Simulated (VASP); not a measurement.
Wanted: the native input for a VASP 6.6.1 run.

```yaml
Task: single point
Functional: PBE
Potentials_or_basis: VASP PAW PBE potentials, release 64 (Pb_d, Te)
Cutoff: 500 eV
k_mesh: 6 × 6 × 6
Occupations: gaussian, width 0.1 eV
Spin: no spin polarisation
Dipole_correction: no
Further_INCAR_settings: ALGO = Normal; EDIFF = 1e-06; NBANDS = 17
```

The structure of TePb lies in POSCAR:

```
TePb
1.0
    0.0000000000      3.2310000000      3.2310000000
    3.2310000000      0.0000000000      3.2310000000
    3.2310000000      3.2310000000      0.0000000000
Pb Te
1 1
Direct
    0.0000000000      0.0000000000      0.0000000000
    0.5000000000      0.5000000000      0.5000000000
```

These files were run (other wordings do the same):

INCAR

```
PREC = Accurate ; ENCUT = 500
EDIFF = 1E-6 ; ISMEAR = 0
SIGMA = 0.1 ; LREAL = False
LASPH = True ; NELM = 120
ALGO = Normal ; ISIF = 2
LWAVE = False ; LCHARG = True
GGA = PE ; LELF = True
LVHAR = True ; NBANDS = 17
GGA_COMPAT = False
```

KPOINTS

```
Automatic mesh
0
Gamma
  6 6 6
```

Potentials or basis: VASP PAW PBE potentials, release 64 (Pb_d, Te).

Launch:

```bash
$ cat potpaw_PBE.64/Pb_d/POTCAR potpaw_PBE.64/Te/POTCAR > POTCAR
$ mpirun -np 1 vasp_std > vasp.out
```

It gave:

| Quantity | Value |
| --- | --- |
| Pressure | 2.1 GPa |
| Band gap on the k mesh | 0.74 eV |

Caveat: spin-orbit coupling is left out, which moves the levels of the heavy elements.

Run time: 32 s on 1 thread of Intel Xeon 8481C, with other jobs on the host, peak memory 0.2 GiB.
